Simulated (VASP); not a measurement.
Set up this calculation in VASP 6.6.1, as the native input.

```yaml
Task: single point
Functional: LDA
Potentials_or_basis: VASP PAW LDA potentials, release 64 (Si, C)
Cutoff: 520 eV
k_mesh: 12 × 12 × 6
Occupations: gaussian, width 0.05 eV
Spin: no spin polarisation
Dipole_correction: no
Further_INCAR_settings: ALGO = Normal; EDIFF = 1e-06; NBANDS = 16
```

The structure of SiC lies in POSCAR:

```
SiC
1.0
    3.0759982064      0.0000000000      0.0000000000
   -1.5379991032      2.6638925888      0.0000000000
    0.0000000000      0.0000000000      5.0480000000
Si C
2 2
Direct
    0.2770247567      0.5540495134      0.0000000000
    0.7229752433      0.4459504866      0.5000000000
    0.3844212833      0.7688425667      0.3850000000
    0.6155787167      0.2311574333      0.8850000000
```

This cell differs from its parent crystal: atoms displaced along a vibrational mode.

One way to write it, as run:

INCAR

```
PREC = Accurate
ENCUT = 520
EDIFF = 1E-6
ISMEAR = 0
SIGMA = 0.05
LREAL = False
LASPH = True
NELM = 60
ALGO = Normal
ISIF = 2
LWAVE = False
LCHARG = False
GGA = CA
NBANDS = 16
```

KPOINTS

```
Automatic mesh
0
Gamma
  12 12 6
```

Potentials or basis: VASP PAW LDA potentials, release 64 (Si, C).

Launch:

```console
$ cat potpaw_LDA.64/Si/POTCAR potpaw_LDA.64/C/POTCAR > POTCAR
$ mpirun -np 1 vasp_std > vasp.out
```

It gave:

```yaml
Pressure: -5.1 GPa
Largest_force: 1.903 eV/Å
Band_gap_on_the_k_mesh: 1.27 eV (least direct gap 3.60 eV)
```

Caveat: the cell differs from its parent crystal (atoms displaced along a vibrational mode); the cell stands under tension; forces of over 1 eV/Å act on the atoms, so gaps and moduli don't describe the material at rest.

Run time: 30 s on 1 thread of Intel(R) Xeon(R) 6975P-C (Granite Rapids), with other jobs on the host, peak memory 0.2 GiB.
